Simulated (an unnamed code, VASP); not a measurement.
One calculation of Ge, two programs

```
Ge
1.0
     0.00000    2.63423    2.63423
     2.63423    0.00000    2.63423
     2.63423    2.63423    0.00000
Ge
2
Cartesian
  -0.6586 -0.6586 -0.6586
  0.6586 0.6586 0.6586
```

Change from the starting cell: volume scaled by 0.8, PAW files.

Alike in both runs: task single point; functional r2SCAN; k mesh 12 × 12 × 12; occupations fermi-dirac, width 0.08 eV; no spin polarisation.

|  | VASP | unnamed code |
| --- | --- | --- |
| version | VASP 6.6.1 | unnamed code |
| potentials or method | VASP PAW PBE potentials, release 64 (Ge_d) | PAW with the unnamed code's default frozen-core files, scalar-relativistic |
| plane-wave cutoff (eV) | 520 | 500 |
| valence electrons in the cell | 28 | 28 |

|  | VASP | unnamed code | unnamed code less VASP |
| --- | --- | --- | --- |
| pressure (GPa) | 26.9 | 26.7 | -0.19 |

VASP's potentials were made for PBE, not for r2SCAN. With one functional, cell and mesh, what is left measures potentials, basis and numerics.

Run times:

|  | VASP | unnamed code |
| --- | --- | --- |
| wall time | not given | 4.5 s |
| run on | 1 core | 1 thread |
| processor | Intel Xeon Platinum 8488C (Sapphire Rapids) | Intel Xeon Platinum 8375C (Ice Lake) |
| launch command | `mpirun -np 1 vasp_std > vasp.out` | `dft run input.yaml --threads 1 --pin off --max-ram 2048MiB --backend cpu --events-out ev --progress --plain --runs-dir out` |

Each time is that of a single run on a host shared with other jobs, which can slow it. A time includes anything else that the run computed. The unnamed code was a development build.
